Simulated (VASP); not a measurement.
Set up this calculation in VASP 6.6.1, as the native input.

| Quantity | Value |
| --- | --- |
| Task | relaxation of cell and atoms |
| Functional | PBEsol |
| Potentials or basis | VASP PAW PBE potentials, release 64 (Pb_d, F) |
| Cutoff | 600 eV |
| k mesh | 12 × 12 × 12 |
| Occupations | fermi-dirac, width 0.05 eV |
| Spin | no spin polarisation |
| Dipole correction | no |
| Further INCAR settings | ALGO = Normal; EDIFF = 1e-06; IBRION = 2; EDIFFG = -0.002; NSW = 100; ISIF = 3 |

The structure of PbF2 lies in POSCAR:

```
PbF2
1.0
    0.0000000000      2.9636600000      2.9636600000
    2.9636600000      0.0000000000      2.9636600000
    2.9636600000      2.9636600000      0.0000000000
Pb F
1 2
Direct
    0.0000000000      0.0000000000      0.0000000000
    0.2500000000      0.2500000000      0.2500000000
    0.7500000000      0.7500000000      0.7500000000
```

One way to write it, as run:

INCAR

```
SYSTEM = PbF2
PREC = Accurate ; ENCUT = 600
EDIFF = 1E-6 ; ISMEAR = -1
SIGMA = 0.05 ; LREAL = .False.
LASPH = .True. ; NELM = 80
ALGO = Normal ; ISIF = 3
LWAVE = .False. ; LCHARG = .False.
GGA = PS ; IBRION = 2
NSW = 100 ; EDIFFG = -0.002
```

KPOINTS

```
Automatic mesh
0
Gamma
  12 12 12
  0 0 0
```

Potentials or basis: VASP PAW PBE potentials, release 64 (Pb_d, F).

Command:

```bash
$ cat potpaw_PBE.64/Pb_d/POTCAR potpaw_PBE.64/F/POTCAR > POTCAR
$ mpirun -np 1 vasp_std > vasp.out
```

It gave:

* Relaxed volume: 17.05 Å³/atom
* Relaxed cell: a = 4.167 Å, b = 4.167 Å, c = 4.167 Å, α = 60.00°, β = 60.00°, γ = 60.00°
* Space group after relaxing (to 0.1 Å): Fm-3m (No. 225)
* Energy gained by relaxing: 1.3 meV/atom
* Ionic steps: 3
* Pressure after relaxing: 0.0 GPa
* Band gap on the k mesh: 4.30 eV (least direct gap 4.45 eV)

Caveat: the PAW data sets were made with another functional, which shifts forces and pressure a little; spin-orbit coupling is left out, which moves the levels of the heavy elements.

It took 2.3 min on 1 thread of Intel(R) Xeon(R) 6975P-C (Granite Rapids), with other jobs on the host, peak memory 0.24 GiB.
